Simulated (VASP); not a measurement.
# Tl (Fd-3m) in VASP: notebook

Runs on Tl. Level: LDA. Tasks: single point.

Program: VASP 6.6.1. These are calculated values, not measurements. Logs are shortened: lines on timing, memory, paths and dates and some standing lists are left out, and cuts for length are marked.

## (1) The cell of the first run

It takes space group Fd-3m (No. 227, cubic). The conventional cell has a = 6.747 Å, b = 6.747 Å, c = 6.747 Å, α = 90.00°, β = 90.00°, γ = 90.00°. Tl (site symmetry -43m) has 4 Tl at 2.92 Å within 3.8 Å.

This isn't the form of Tl at room conditions, which is hcp.

## (2) Single point, LDA

POSCAR

```
Tl
1.0
    0.0000000000      3.3736604466      3.3736604466
    3.3736604466      0.0000000000      3.3736604466
    3.3736604466      3.3736604466      0.0000000000
Tl
2
Direct
   -0.1250000000     -0.1250000000     -0.1250000000
    0.1250000000      0.1250000000      0.1250000000
```

INCAR.step1

```
ALGO = Normal
EDIFF = 1E-6
ENCUT = 520
GGA = CA
ISIF = 2
ISMEAR = -1
LASPH = True
LCHARG = True
LREAL = False
LWAVE = False
NBANDS = 20
NELM = 100
PREC = Accurate
SIGMA = 0.1
```

KPOINTS.step1

```
k-points
0
Gamma
  10 10 10
```

INCAR.step2

```
ALGO = Normal
EDIFF = 1E-6
ENCUT = 520
GGA = CA
ICHARG = 11
ISIF = 2
ISMEAR = -5
LASPH = True
LCHARG = False
LORBIT = 11
LREAL = False
LWAVE = False
NEDOS = 1001
NELM = 100
PREC = Accurate
SIGMA = 0.1
```

KPOINTS.step2

```
k-points
0
Gamma
  15 15 15
```

Potentials or basis: VASP PAW LDA potentials, release 64 (Tl_d).

Command:

```bash
> cat potpaw_LDA.64/Tl_d/POTCAR > POTCAR
> cp INCAR.step1 INCAR
> cp KPOINTS.step1 KPOINTS
> mpirun -np 1 vasp_std > vasp.out
> cp INCAR.step2 INCAR
> cp KPOINTS.step2 KPOINTS
> mpirun -np 1 vasp_std > vasp.out
```

OUTCAR:

```text
EDIFF = 1E-6
   ENCUT = 520
   GGA = CA
   ICHARG = 11
   ISIF = 2
   ISMEAR = -5
   LASPH = True
   LORBIT = 11
   LREAL = False
   NELM = 100
   PREC = Accurate

 ion  position               nearest neighbor table
   1  0.875  0.875  0.875-   2 2.92   2 2.92   2 2.92   2 2.92
   2  0.125  0.125  0.125-   1 2.92   1 2.92   1 2.92   1 2.92

  LATTYP: Found a face centered cubic cell.
 ALAT       =     6.7473208932

  Lattice vectors:

 A1 = (   0.0000000000,   3.3736604466,   3.3736604466)
 A2 = (   3.3736604466,   0.0000000000,   3.3736604466)
 A3 = (   3.3736604466,   3.3736604466,   0.0000000000)

Analysis of symmetry for initial positions (statically):
=====================================================================
 Subroutine PRICEL returns:
 Original cell was already a primitive cell.

 Routine SETGRP: Setting up the symmetry group for a
 face centered cubic supercell.

 Subroutine GETGRP returns: Found 48 space group operations
 (whereof 12 operations were pure point group operations)
 out of a pool of 48 trial point group operations.

The static configuration has the point symmetry D_3d.
 The point group associated with its full space group is O_h .

Analysis of symmetry for dynamics (positions and initial velocities):
=====================================================================
 Subroutine PRICEL returns:
 Original cell was already a primitive cell.

 Routine SETGRP: Setting up the symmetry group for a
 face centered cubic supercell.

 Subroutine GETGRP returns: Found 48 space group operations
 (whereof 12 operations were pure point group operations)
 out of a pool of 48 trial point group operations.

The dynamic configuration has the point symmetry D_3d.
 The point group associated with its full space group is O_h .

 Subroutine INISYM returns: Found 48 space group operations
 (whereof 12 operations are pure point group operations),
 and found     1 'primitive' translations

----------------------------------------------------------------------------------------

                                     Primitive cell

  volume of cell :      76.7952

  direct lattice vectors                    reciprocal lattice vectors
     0.000000000  3.373660447  3.373660447    -0.148206972  0.148206972  0.148206972
     3.373660447  0.000000000  3.373660447     0.148206972 -0.148206972  0.148206972
     3.373660447  3.373660447  0.000000000     0.148206972  0.148206972 -0.148206972

  length of vectors
     4.771076358  4.771076358  4.771076358     0.256702006  0.256702006  0.256702006

  position of ions in fractional coordinates (direct lattice)
     0.875000000  0.875000000  0.875000000
     0.125000000  0.125000000  0.125000000

  ion indices of the primitive-cell ions
   primitive index   ion index
                 1           1
                 2           2

----------------------------------------------------------------------------------------

 KPOINTS: k-points

Automatic generation of k-mesh.
 Grid dimensions read from file:
 generate k-points for:   15   15   15

 Generating k-lattice:

  Cartesian coordinates                     Fractional coordinates (reciprocal lattice)
    -0.009880465  0.009880465  0.009880465     0.066666667  0.000000000  0.000000000
     0.009880465 -0.009880465  0.009880465     0.000000000  0.066666667  0.000000000
     0.009880465  0.009880465 -0.009880465     0.000000000  0.000000000  0.066666667

  Length of vectors
     0.017113467  0.017113467  0.017113467

  Shift w.r.t. Gamma in fractional coordinates (k-lattice)
     0.000000000  0.000000000  0.000000000

 TETIRR: Found    484 inequivalent tetrahedra from    20250

 Subroutine IBZKPT returns following result:
 ===========================================

 Found    120 irreducible k-points:

 Following reciprocal coordinates:
            Coordinates               Weight
  0.000000  0.000000  0.000000      1.000000
  0.066667  0.000000  0.000000      8.000000
  0.133333  0.000000  0.000000      8.000000
  0.200000  0.000000  0.000000      8.000000
  0.266667  0.000000  0.000000      8.000000
  0.333333  0.000000  0.000000      8.000000
[... 16 lines left out ...]
  0.133333  0.133333  0.000000      6.000000
  0.200000  0.133333  0.000000     24.000000
 [... further k-points ...]
   k-points           NKPTS =    120   k-points in BZ     NKDIM =    120   number of bands    NBANDS=     17
   number of dos      NEDOS =   1001   number of ions     NIONS =      2
   total plane-waves  NPLWV =  46656
   dimension x,y,z NGX =    36 NGY =   36 NGZ =   36
   dimension x,y,z NGXF=    72 NGYF=   72 NGZF=   72
   ions per type =               2
   NGX,Y,Z   is equivalent  to a cutoff of  12.54, 12.54, 12.54 a.u.
   NGXF,Y,Z  is equivalent  to a cutoff of  25.09, 25.09, 25.09 a.u.
 SYSTEM =  unknown system
   PREC   = accura    normal or accurate (medium, high low for compatibility)
   ISTART =      0    job   : 0-new  1-cont  2-samecut
   ICHARG =     11    charge: 1-file 2-atom 10-const
   ISPIN  =      1    spin polarized calculation?
   LNONCOLLINEAR =      F non collinear calculations
   LSORBIT =      F    spin-orbit coupling
   LASPH  =      T    aspherical Exc in radial PAW
   ENCUT  =  520.0 eV  38.22 Ry    6.18 a.u.   8.87  8.87  8.87*2*pi/ulx,y,z
   NELM   =    100;   NELMIN=  2; NELMDL=  0     # of ELM steps
   EDIFF  = 0.1E-05   stopping-criterion for ELM
   LREAL  =      F    real-space projection
[... 7 lines left out ...]
   TEBEG  =    0.0;   TEEND  =   0.0 temperature during run
   PSTRESS=    0.0 pullay stress
   NELECT =      26.0000    total number of electrons
   NUPDOWN=      -1.0000    fix difference up-down
   EMIN   =  10.00;   EMAX   =-10.00  energy-range for DOS
   EFERMI =   0.00;   METHOD = LEGACY
   ISMEAR =    -5;   SIGMA  =   0.10  broadening in eV -4-tet -1-fermi 0-gaus
   EFERMI_NEDOS =   21; number of points for ismear=-14 and -15
   IALGO  =     38    algorithm
   IMIX   =      4    mixing-type and parameters
     AMIX     =   0.40;   BMIX     =  1.00
     AMIX_MAG =   1.60;   BMIX_MAG =  1.00
  volume/ion in A,a.u.               =      38.40       259.12
  Fermi-wavevector in a.u.,A,eV,Ry     =   1.141006  2.156189 17.713351  1.301895
  Thomas-Fermi vector in A             =   2.277707
   LORBIT       =     11    0 simple, 1 ext, 2 COOP (PROOUT), +10 PAW based schemes
   GGA     = CA    functional components
   LHFCALC =     F    Hartree Fock is set to
   AEXX    =    0.0000 exact exchange contribution
   IVDW    =     0    specifies the selected vdW correction
   LEPSILON=     F    determine dielectric tensor
   LRPA    =     F    only Hartree local field effects (RPA)
 non-spin polarized calculation
 Fermi weights with tetrahedron method with Bloechl corrections
  energy-cutoff  :      520.00
  volume of cell :       76.80
 maximum number of plane-waves:      2092

 number of electron      26.0000006 magnetization

 Free energy of the ion-electron system (eV)
  ---------------------------------------------------
  ext. energy  EPLUGINS =         0.00000000
  ---------------------------------------------------
  free energy    TOTEN  =        -4.97276783 eV

  energy without entropy =       -4.97276783  energy(sigma->0) =       -4.97276783

 E-fermi :   3.4353     XC(G=0):  -8.8435

 val. band max:        3.4759320239   @ k =   0.4000   0.1333   0.0000
 cond. band min:       3.4873648475   @ k =  -0.2667   0.3333   0.1333
 fundamental gap:      0.0114328237
 Fermi energy:         3.4352664235

 k-point     1 :       0.0000    0.0000    0.0000
  band No.  band energies     occupation
      1      -8.4959      2.00000
      2      -8.4959      2.00000
      3      -8.4959      2.00000
      4      -8.3987      2.00000
      5      -8.3987      2.00000
      6      -7.6847      2.00000
[... 9 lines left out ...]
     16       7.7535      0.00000
     17       7.7535      0.00000

 k-point     2 :       0.0667    0.0000    0.0000
  band No.  band energies     occupation
      1      -8.5072      2.00000
      2      -8.5072      2.00000
      3      -8.4953      2.00000
      4      -8.3833      2.00000
      5      -8.3833      2.00000
      6      -7.6946      2.00000
[... 9 lines left out ...]
     16       7.7896      0.00000
     17       7.8966      0.00000

 k-point     3 :       0.1333    0.0000    0.0000
  band No.  band energies     occupation
      1      -8.5280      2.00000
      2      -8.5280      2.00000
      3      -8.4938      2.00000
      4      -8.3513      2.00000
      5      -8.3513      2.00000
      6      -7.7217      2.00000
[... 9 lines left out ...]
     16       8.1475      0.00000
     17       8.2110      0.00000

 k-point     4 :       0.2000    0.0000    0.0000
  band No.  band energies     occupation
      1      -8.5461      2.00000
      2      -8.5461      2.00000
      3      -8.4915      2.00000
      4      -8.3182      2.00000
      5      -8.3182      2.00000
      6      -7.7592      2.00000
[... 9 lines left out ...]
     16       8.5278      0.00000
     17       8.5369      0.00000
[... 343 lines left out ...]
      1      -8.5283      2.00000
      2      -8.5057      2.00000
      3      -8.5017      2.00000
      4      -8.3723      2.00000
      5      -8.3541      2.00000
      6      -7.7260      2.00000
[... 9 lines left out ...]
     16       7.7118      0.00000
     17       7.8845      0.00000

 k-point    23 :       0.1333    0.1333    0.0000
  band No.  band energies     occupation
      1      -8.5418      2.00000
      2      -8.5134      2.00000
      3      -8.5134      2.00000
      4      -8.3621      2.00000
      5      -8.3036      2.00000
      6      -7.8289      2.00000
[... 9 lines left out ...]
     16       6.8740      0.00000
     17       8.9632      0.00000

 k-point    24 :       0.2000    0.1333    0.0000
  band No.  band energies     occupation
      1      -8.5578      2.00000
      2      -8.5252      2.00000
      3      -8.5143      2.00000
      4      -8.3377      2.00000
      5      -8.2665      2.00000
      6      -7.8795      2.00000
[... 9 lines left out ...]
     16       6.9910      0.00000
     17       9.3127      0.00000

 [... further k-points ...]
[... 5 lines left out ...]
  --------------------------------------------------------------------------------------
  -------------------------------------------------------------------------------------
  Total       -0.0327342     -0.0327342     -0.0327342     -0.0000000      0.0000000      0.0000000
  in kB       -0.6829337     -0.6829337     -0.6829337     -0.0000000      0.0000000      0.0000000
  external PRESSURE =      -0.6829337 kB  Pullay stress =       0.0000000 kB

 VOLUME and BASIS-vectors are now :
 -----------------------------------------------------------------------------
  energy-cutoff  :      520.00
  volume of cell :       76.80
      direct lattice vectors                 reciprocal lattice vectors
     0.000000000  3.373660447  3.373660447    -0.148206972  0.148206972  0.148206972
     3.373660447  0.000000000  3.373660447     0.148206972 -0.148206972  0.148206972
     3.373660447  3.373660447  0.000000000     0.148206972  0.148206972 -0.148206972

 POSITION                                       TOTAL-FORCE (eV/Angst)
 -----------------------------------------------------------------------------------
      5.90391      5.90391      5.90391         0.000000     -0.000000     -0.000000
      0.84342      0.84342      0.84342        -0.000000      0.000000      0.000000
 -----------------------------------------------------------------------------------
    total drift:                                0.000000      0.000000      0.000000

  FREE ENERGIE OF THE ION-ELECTRON SYSTEM (eV)
  ---------------------------------------------------
  free  energy   TOTEN  =        -4.9727678336 eV

  energy  without entropy=       -4.9727678336  energy(sigma->0) =       -4.97276783

 total charge

# of ion       s       p       d       tot
------------------------------------------
    1        1.157   0.481   9.630  11.267
    2        1.157   0.481   9.630  11.267
--------------------------------------------------
tot          2.313   0.961  19.260  22.534
```

It took 2.2 min on 1 thread of Intel Xeon (Emerald Rapids), shared host; peak memory 0.25 GiB.

What came out:

| Item | Value |
| --- | --- |
| Valence electrons inside the program's atomic spheres | Tl 11.27 |

Caveat: spin-orbit coupling is left out, which moves the levels of the heavy elements.

## (3) Single point, LDA (16.51 Å³/atom)

This run uses another cell than the first one, of 16.51 Å³/atom.

POSCAR

```
Tl
1.0
    0.0000000000      2.5463857072      2.5463857072
    2.5463857072      0.0000000000      2.5463857072
    2.5463857072      2.5463857072      0.0000000000
Tl
2
Direct
   -0.1250000000     -0.1250000000     -0.1250000000
    0.1250000000      0.1250000000      0.1250000000
```

INCAR.step1

```
SYSTEM = Tl
ALGO = Normal
EDIFF = 1E-7
ENCUT = 520
ISIF = 2
ISMEAR = -1
LASPH = .TRUE.
LCHARG = .TRUE.
LREAL = .FALSE.
LWAVE = .FALSE.
NBANDS = 20
NELM = 100
PREC = Accurate
SIGMA = 0.1
```

KPOINTS.step1

```
k-points
0
G
  10 10 10
  0 0 0
```

INCAR.step2

```
SYSTEM = Tl
ALGO = Normal
EDIFF = 1E-7
ENCUT = 520
ICHARG = 11
ISIF = 2
ISMEAR = -5
LASPH = .TRUE.
LCHARG = .FALSE.
LORBIT = 11
LREAL = .FALSE.
LWAVE = .FALSE.
NBANDS = 20
NEDOS = 2001
NELM = 100
PREC = Accurate
SIGMA = 0.1
```

KPOINTS.step2

```
k-points
0
G
  15 15 15
  0 0 0
```

Potentials or basis: VASP PAW LDA potentials, release 64 (Tl_d).

Command:

```bash
> cat potpaw_LDA.64/Tl_d/POTCAR > POTCAR
> cp INCAR.step1 INCAR
> cp KPOINTS.step1 KPOINTS
> mpirun -np 1 vasp_std > vasp.out
> cp INCAR.step2 INCAR
> cp KPOINTS.step2 KPOINTS
> mpirun -np 1 vasp_std > vasp.out
```

Run time: 36 s. Hardware: 1 thread of Intel Xeon 8481C, shared host; peak memory 0.18 GiB.

Results (log left out):

```
Valence electrons inside the program's atomic spheres : Tl 12.63
```

Levels at points of the mesh, in eV from the Fermi level:
| k point | band 10 | band 11 | band 12 | band 13 | band 14 | band 15 | band 16 | band 17 |
| --- | --- | --- | --- | --- | --- | --- | --- | --- |
| (0.00, 0.00, 0.00) | -11.63 | -11.63 | 6.33 | 6.64 | 7.25 | 7.25 | 7.25 | 7.98 |

Caveat: spin-orbit coupling is left out, which moves the levels of the heavy elements.

## (4) Single point, LDA (29.95 Å³/atom)

This run uses another cell than the first one, of 29.95 Å³/atom.

POSCAR

```
Tl
1.0
    0.0000000000      3.1055097969      3.1055097969
    3.1055097969      0.0000000000      3.1055097969
    3.1055097969      3.1055097969      0.0000000000
Tl
2
Direct
   -0.1250000000     -0.1250000000     -0.1250000000
    0.1250000000      0.1250000000      0.1250000000
```

INCAR.step1

```
SYSTEM = Tl
PREC     = Accurate       ! precision mode
ENCUT    = 520            ! plane-wave cutoff, eV
EDIFF    = 1E-6           ! SCF threshold, eV
ISMEAR   = -1             ! smearing method
SIGMA    = 0.1            ! smearing width, eV
LREAL    = .False.        ! projectors in reciprocal space
LASPH    = .True.         ! aspherical terms in the spheres
NELM     = 80             ! most SCF steps
ALGO     = Normal         ! electronic algorithm
ISIF     = 2              ! what is computed and relaxed
LWAVE    = .False.        ! write WAVECAR
LCHARG   = .True.         ! write CHGCAR
NBANDS   = 20             ! bands
```

KPOINTS.step1

```
Automatic mesh
0
Gamma
  10 10 10
  0 0 0
```

INCAR.step2

```
SYSTEM = Tl
PREC     = Accurate       ! precision mode
ENCUT    = 520            ! plane-wave cutoff, eV
EDIFF    = 1E-6           ! SCF threshold, eV
ISMEAR   = -5             ! smearing method
SIGMA    = 0.1            ! smearing width, eV
LREAL    = .False.        ! projectors in reciprocal space
LASPH    = .True.         ! aspherical terms in the spheres
NELM     = 80             ! most SCF steps
ALGO     = Normal         ! electronic algorithm
ISIF     = 2              ! what is computed and relaxed
LWAVE    = .False.        ! write WAVECAR
LCHARG   = .False.        ! write CHGCAR
LORBIT   = 11             ! projections on sites
NBANDS   = 20             ! bands
NEDOS    = 1001           ! points of the DOS
ICHARG   = 11             ! starting density
```

KPOINTS.step2

```
Automatic mesh
0
Gamma
  15 15 15
  0 0 0
```

Command:

```bash
> cat potpaw_LDA.64/Tl_d/POTCAR > POTCAR
> cp INCAR.step1 INCAR
> cp KPOINTS.step1 KPOINTS
> mpirun -np 1 vasp_std > vasp.out
> cp INCAR.step2 INCAR
> cp KPOINTS.step2 KPOINTS
> mpirun -np 1 vasp_std > vasp.out
```

Wall time 84 s (1 thread of Intel Xeon 8481C, shared host); peak memory 0.24 GiB.

The run converged. Its results:

| Item | Value |
| --- | --- |
| Valence electrons inside the program's atomic spheres | Tl 11.45 |

Levels at points of the mesh, in eV from the Fermi level:
| k point | band 10 | band 11 | band 12 | band 13 | band 14 | band 15 | band 16 | band 17 |
| --- | --- | --- | --- | --- | --- | --- | --- | --- |
| (0.00, 0.00, 0.00) | -10.94 | -10.64 | 1.79 | 3.59 | 3.59 | 3.59 | 5.19 | 5.19 |

Caveat: spin-orbit coupling is left out, which moves the levels of the heavy elements.
